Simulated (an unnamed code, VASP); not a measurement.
## KCd2P2 in VASP and in the unnamed code

```
CELL_PARAMETERS angstrom
5.36518 0.00000 0.00000
-2.68259 4.64639 0.00000
0.00000 0.00000 5.26844
ATOMIC_POSITIONS crystal
K 0.00000 0.00000 0.00000
Cd 0.33333 0.66667 0.50000
Cd 0.66667 0.33333 0.50000
P 0.33333 0.66667 0.00000
P 0.66667 0.33333 0.00000
```

Alike in both runs: functional PBE; k mesh 6 × 6 × 2; occupations gaussian, width 0.1 eV; no spin polarisation.

The unnamed code relaxed the structure, and its values are those at the end. VASP's run is a single point on that final structure, the one shown.

|  | VASP | unnamed code |
| --- | --- | --- |
| version | VASP 6.6.1 | unnamed code |
| potentials or method | VASP PAW PBE potentials, release 64 (K_sv, Cd, P) | scalar-relativistic, plane waves, PAW |
| plane-wave cutoff (eV) | 500 | 420 |
| valence electrons in the cell | 43 | 59 |

VASP gave:

```
gap on the k mesh at the Fermi level (eV) : none
pressure (GPa)                            : 0.4
```

Q: Which values does the unnamed code return?

A: gap on the k mesh at the Fermi level (eV): none; pressure (GPa): 0.2.

A gap of «none» marks a metal or a gap that the smearing closes. VASP's potentials hold 43 valence electrons a cell and the unnamed code's 59, so a difference there can come from the potentials and not from the codes.

The k mesh is coarse, so the values compare programs but aren't converged.

Time and hardware:

- unnamed code: 56 s of wall time on 1 thread of an Intel Xeon 6975P-C (Granite Rapids), started by `dft run input.yaml --threads 1 --pin off --max-ram 2560MiB --backend cpu --events-out ev --progress --plain --runs-dir out`.

Each run was timed once on a host shared with other jobs, which can slow it. The unnamed code's time covers its whole relaxation, of 18 steps. The unnamed code was a development build.
